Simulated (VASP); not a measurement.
Set up this calculation in VASP 6.6.1, as the native input.

```yaml
Task: single point
Functional: PBE
Potentials_or_basis: VASP PAW PBE potentials, release 64 (Zr_sv, Se, S)
Cutoff: 400 eV
k_mesh: 24 × 24 × 1
Occupations: gaussian, width 0.05 eV
Spin: no spin polarisation
Dipole_correction: no
Further_INCAR_settings: ALGO = Normal; EDIFF = 1e-06; NBANDS = 19; NELMDL = -8
```

The structure of ZrSeS (single layer cut from the bulk crystal) lies in POSCAR:

```
ZrSeS
1.0
    3.7500238300      0.0000000000      0.0000000000
   -1.8750119200      3.2476159000      0.0000000000
    0.0000000000      0.0000000000     15.9972878900
Zr Se S
1 1 1
Direct
    0.6666666700      0.3333333300      0.5073132500
    0.3333333300      0.6666666700      0.4063188700
    0.0000000000      0.0000000000      0.5936811300
```

These files were run (other wordings do the same):

INCAR

```
  PREC = Accurate
  ENCUT = 400
  EDIFF = 1E-6
  ISMEAR = 0
  SIGMA = 0.05
  LREAL = False
  LASPH = True
  NELM = 120
  ALGO = Normal
  ISIF = 2
  LWAVE = False
  LCHARG = False
  GGA = PE
  NBANDS = 19
  GGA_COMPAT = False
  NELMDL = -8
```

KPOINTS

```
Automatic mesh
0
Gamma
  24 24 1
```

Potentials or basis: VASP PAW PBE potentials, release 64 (Zr_sv, Se, S).

The run is started by

```bash
$ cat potpaw_PBE.64/Zr_sv/POTCAR potpaw_PBE.64/Se/POTCAR potpaw_PBE.64/S/POTCAR > POTCAR
$ mpirun -np 1 vasp_std > vasp.out
```

It gave:

```json
{
  "Largest force": "0.195 eV/Å",
  "Band gap on the k mesh": "0.81 eV, indirect (least direct gap 1.29 eV)"
}
```

It took 5.3 min on 1 thread of AMD EPYC 7R13, with other jobs on the host, peak memory 0.32 GiB.
